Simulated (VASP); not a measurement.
Runs of VASP 6.6.1 on BaY. The structure is that of space group Pm-3m (No. 221), or close to it. The cells are those of the table. 

```tsv
task	cell	k mesh	cutoff (eV)	gap on the mesh (eV)	pressure (GPa)	relaxed volume (Å³/atom)
relaxation of cell and atoms	relaxed from a = 4.043 Å, 2 atoms	4 × 4 × 4	600	none	0.1	44.03
single point	a = 4.421 Å, 2 atoms	4 × 4 × 4	520	none	0.5	-
relaxation of cell and atoms	relaxed from a = 4.421 Å, 2 atoms	12 × 12 × 12	600	none	0.0	(a)
single point	a = 4.421 Å, 2 atoms	12 × 12 × 12	520	none	0.1	-
single point	a = 4.043 Å, 2 atoms	4 × 4 × 4	520	none	8.3	-
```

Alike in all rows: level PBE; potentials or basis VASP PAW PBE potentials, release 64 (Ba_sv, Y_sv); no spin polarisation; smearing gaussian 0.1 eV.

Q: Estimate the missing entries.

A: (a) 43.43.

Caveats: some runs use coarse meshes; spin-orbit coupling is left out, which moves the levels of the heavy elements; the volume moved by over 15 % at a fixed basis, so the end points are rough (at least some runs).

A k mesh can miss the band edges, and the runs leave out spin-orbit coupling on Ba, Y.

A gap of «none» marks levels without a gap at the run's occupations.

Wall time of the runs with 2 atoms in the input: PBE single point (3 runs), 8 s to 3.2 min each; PBE cell relaxation (2 runs), 64 s to 3.4 min each. They ran on one MPI rank of Intel Xeon 6975P-C (Granite Rapids). Launch command: `mpirun -np 1 vasp_std > vasp.out`. This isn't a like-for-like benchmark. The hosts were shared with other jobs.
